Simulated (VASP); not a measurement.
Here is a VASP 6.6.1 calculation.

Contents of INCAR:

```
PREC = Accurate
ENCUT = 600
EDIFF = 1E-6
ISMEAR = 0
SIGMA = 0.1
LREAL = False
LASPH = True
NELM = 120
ALGO = Normal
ISIF = 2
LWAVE = False
LCHARG = True
GGA = PE
IVDW = 12
LELF = True
LVHAR = True
NBANDS = 15
GGA_COMPAT = False
```

KPOINTS

```
regular mesh
0
Gamma
  6 6 4
```

Contents of POSCAR:

```
MgI2
1.0
    4.1537000000      0.0000000000      0.0000000000
   -2.0768500000      3.5972097197      0.0000000000
    0.0000000000      0.0000000000      6.8620000000
Mg I
1 2
Direct
    0.0000000000      0.0000000000      0.0000000000
    0.3333333333      0.6666666667      0.7576300000
    0.6666666667      0.3333333333      0.2423700000
```

Potentials or basis: VASP PAW PBE potentials, release 64 (Mg, I).

Command:

```console
$ cat potpaw_PBE.64/Mg/POTCAR potpaw_PBE.64/I/POTCAR > POTCAR
$ mpirun -np 1 vasp_std > vasp.out
```

Predict the dispersion energy per atom.

-0.309 eV.

What does it give for the largest force?

0.029 eV/Å.

Estimate the pressure.

-0.3 GPa.

Predict the band gap on the k mesh.

3.51 eV (least direct gap 3.69 eV).

Stress tensor (GPa, compression positive):
```
-0.43  0.00  0.00
 0.00 -0.43  0.00
 0.00  0.00 -0.07
```

Caveat: spin-orbit coupling is left out, which moves the levels of the heavy elements. A k mesh can miss the band edges.

The PBE+D3(BJ) single point behind this (3 atoms in its input) took 51 s of wall time on one MPI rank of Intel Xeon 8481C. The host was shared, so the time is rough.
